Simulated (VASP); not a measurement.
Write the native input for VASP 6.6.1 that does the following.

```
Task                               : single point
Functional                         : HSE06
Potentials or basis                : VASP PAW PBE potentials, release 64 (Pt, S)
Cutoff                             : 520 eV
k mesh                             : 6 × 6 × 4
Occupations                        : gaussian, width 0.01 eV
Spin                               : no spin polarisation
Dipole correction                  : no
Grid for exact exchange (PRECFOCK) : Normal
Further INCAR settings             : ALGO = Normal; EDIFF = 1e-07; NBANDS = 18
Share of exact exchange            : 0.25
Screening parameter                : 0.2079 1/Å
```

The system is PtS2.

```
CELL_PARAMETERS angstrom
3.69901 0.00000 0.00000
-1.84951 3.20344 0.00000
0.00000 0.00000 5.33377
ATOMIC_POSITIONS crystal
Pt 0.00000 0.00000 0.00000
S 0.33333 0.66667 0.21740
S 0.66667 0.33333 0.78260
```

This cell differs from its parent crystal: strain +4.1%.

One way to write it, as run:

POSCAR

```
PtS2
1.0
    3.6990104135      0.0000000000      0.0000000000
   -1.8495052068      3.2034369869      0.0000000000
    0.0000000000      0.0000000000      5.3337667400
Pt S
1 2
Direct
    0.0000000000      0.0000000000      0.0000000000
    0.3333333333      0.6666666667      0.2173954514
    0.6666666667      0.3333333333      0.7826045486
```

INCAR.step1

```
SYSTEM = PtS2
ALGO     = Normal         ! electronic algorithm
EDIFF    = 1E-5           ! SCF threshold, eV
ENCUT    = 520            ! plane-wave cutoff, eV
GGA      = PE             ! functional
ISIF     = 2              ! what is computed and relaxed
ISMEAR   = 0              ! smearing method
KPAR     = 4            
LASPH    = .True.         ! aspherical terms in the spheres
LCHARG   = .False.        ! write CHGCAR
LREAL    = .False.        ! projectors in reciprocal space
LWAVE    = .True.         ! write WAVECAR
NBANDS   = 18             ! bands
NELM     = 100            ! most SCF steps
PREC     = Accurate       ! precision mode
SIGMA    = 0.01           ! smearing width, eV
```

INCAR.step2

```
SYSTEM = PtS2
ALGO     = Normal         ! electronic algorithm
EDIFF    = 1E-7           ! SCF threshold, eV
ENCUT    = 520            ! plane-wave cutoff, eV
GGA      = PE             ! functional
HFSCREEN = 0.2079         ! screening, 1/A
ISIF     = 2              ! what is computed and relaxed
ISMEAR   = 0              ! smearing method
ISTART   = 1            
KPAR     = 4            
LASPH    = .True.         ! aspherical terms in the spheres
LCHARG   = .False.        ! write CHGCAR
LHFCALC  = .True.         ! exact exchange
LREAL    = .False.        ! projectors in reciprocal space
LWAVE    = .False.        ! write WAVECAR
NBANDS   = 18             ! bands
NELM     = 100            ! most SCF steps
PREC     = Accurate       ! precision mode
PRECFOCK = Normal       
SIGMA    = 0.01           ! smearing width, eV
```

KPOINTS

```
k-points
0
Gamma
  6 6 4
  0 0 0
```

Potentials or basis: VASP PAW PBE potentials, release 64 (Pt, S).

The run is started by

```bash
$ cat potpaw_PBE.64/Pt/POTCAR potpaw_PBE.64/S/POTCAR > POTCAR
$ cp INCAR.step1 INCAR
$ mpirun -np 4 vasp_std > vasp.out
$ cp INCAR.step2 INCAR
$ mpirun -np 4 vasp_std > vasp.out
```

Results of the run:

```yaml
Pressure: -8.2 GPa
Largest_force: 0.386 eV/Å
Band_gap_on_the_k_mesh: 1.53 eV (least direct gap 2.03 eV)
```

Caveat: the cell differs from its parent crystal (strain +4.1%); the stress differs along the axes, from -11 to -2 GPa; the PAW data sets were made with another functional, which shifts forces and pressure a little; spin-orbit coupling is left out, which moves the levels of the heavy elements; this functional lacks dispersion, which binds layers or chains, so the pressure and a relaxed spacing across them are unreliable.

Run time: 23 min on 4 MPI ranks on Intel(R) Xeon(R) Platinum 8259CL CPU @ 2.50GHz (Skylake/Cascade Lake) (shared host), peak memory 0.3 GiB a rank.
